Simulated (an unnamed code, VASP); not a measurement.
CuRu: VASP beside the unnamed code

```
Cu Ru
1.0
     2.92647    0.00000    0.00000
     0.00000    2.92647    0.00000
     0.00000    0.00000    2.92647
Cu Ru
1 1
Cartesian
  0.0000 0.0000 0.0000
  1.4632 1.4632 1.4632
```

Alike in both runs: functional r2SCAN; k mesh 18 × 18 × 18; occupations gaussian, width 0.1 eV; no spin polarisation.

The unnamed code relaxed the structure, and its values are those at the end. VASP's run is a single point on that final structure, the one shown.

|  | VASP | unnamed code |
| --- | --- | --- |
| version | VASP 6.6.1 | unnamed code |
| potentials or method | VASP PAW PBE potentials, release 64 (Cu_sv_GW, Ru_sv) | scalar-relativistic, plane waves, PAW |
| plane-wave cutoff (eV) | 900 | 500 |
| valence electrons in the cell | 35 | 35 |

The unnamed code gave:

```
gap on the k mesh at the Fermi level (eV) : none
pressure (GPa)                            : 0.0
```

**Question.** Estimate VASP's values.

**Answer.** gap on the k mesh at the Fermi level (eV): none; pressure (GPa): -0.4.

VASP's potentials were made for PBE, not for r2SCAN. A gap of «none» marks a metal or a gap that the smearing closes. The functional is the same, so the differences come from potentials, cutoffs and numerics.

Time and hardware:

- unnamed code: 52 s of wall time on 1 thread of an AMD EPYC 7R43 (Zen 3), started by `dft run input.yaml --threads 1 --pin off --max-ram 2560MiB --backend cpu --events-out ev --progress --plain --runs-dir out`.

Each run was timed once on a shared host, so it is rough. The unnamed code's time covers its whole relaxation, of 4 steps. The unnamed code was a development build. These times show the scale of the cost.
